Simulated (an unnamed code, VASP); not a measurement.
## One calculation of GaP, two programs

File INCAR:

```
ALGO = Normal
DIPOL = 0.5 0.5 0.359
EDIFF = 1E-6
ENCUT = 400
GGA = PE
GGA_COMPAT = False
IDIPOL = 3
ISIF = 2
ISMEAR = 0
IVDW = 12
LASPH = True
LCHARG = False
LDIPOL = True
LREAL = False
LWAVE = False
NBANDS = 26
NELM = 120
NELMDL = -8
PREC = Accurate
SIGMA = 0.05
```

Contents of KPOINTS:

```
k-points
0
Gamma
  9 9 1
```

Contents of POSCAR:

```
GaP
1.0
    3.8810979877      0.0000000000      0.0000000000
   -1.9405489939      3.3611294519      0.0000000000
    0.0000000000      0.0000000000     18.2908083458
Ga P
2 2
Direct
    0.3333333333      0.6666666667      0.2676428554
    1.3333333333     -0.3333333333      0.4729593237
    0.6666666667      0.3333333333      0.2460252119
    1.0000000000      0.0000000000      0.4513416803
```

Input for the unnamed code:

```yaml
crystal:
  lattice:
    - [3.8810979877, 0.0, 0.0]
    - [-1.9405489939, 3.3611294519, 0.0]
    - [0.0, 0.0, 18.2908083458]
  atoms:
    - { symbol: Ga, position: [0.3333333333, 0.6666666667, 0.2676428554] }
    - { symbol: P, position: [0.6666666667, 0.3333333333, 0.2460252119] }
    - { symbol: Ga, position: [1.3333333333, -0.3333333333, 0.4729593237] }
    - { symbol: P, position: [1.0, 0.0, 0.4513416803] }
basis:
  ecutwfc: 420
kpoints:
  mp_grid: { grid: [9, 9, 1] }
hamiltonian:
  xc: pbe
  dispersion: d3bj
scf:
  occupations: { method: gaussian, width: 0.05 }
output:
  forces: true
  eigenvalues: true
efield:
  axis: 3
  dipole_correction: true
  ramp_width: 0.04
```

Alike in both runs: task single point; functional PBE; dispersion D3(BJ); k mesh 9 × 9 × 1; occupations gaussian, width 0.05 eV; no spin polarisation.

```csv
,VASP,unnamed code
version,VASP 6.6.1,unnamed code
potentials or method,"VASP PAW PBE potentials, release 64 (Ga_d, P), cutoff 400 eV","scalar-relativistic, plane waves, PAW"
valence electrons in the cell,36,36
```

|  | VASP | unnamed code | unnamed code less VASP |
| --- | --- | --- | --- |
| gap on the k mesh at the Fermi level (eV) | 1.00 | 0.99 | -0.006 |
| least direct gap on the mesh (eV) | 1.00 | 0.99 | -0.006 |
| rms of the force components (eV/Å) | 0.034 | 0.032 | -0.0020 |

Cost of the runs:

|  | unnamed code | VASP |
| --- | --- | --- |
| wall time | 6.8 s | not given |
| run on | 1 thread | 1 core |
| processor | Arm Neoverse V2 | Intel Xeon 6975P-C (Granite Rapids) |
| launch command | `dft run input.yaml --threads 1 --pin off --max-ram 3072MiB --backend cpu --events-out ev --progress --plain --runs-dir out` | `mpirun -np 1 vasp_std > vasp.out` |

Each time is that of a single run on a host shared with other jobs, which can slow it. A time includes anything else that the run computed. The unnamed code was a development build.
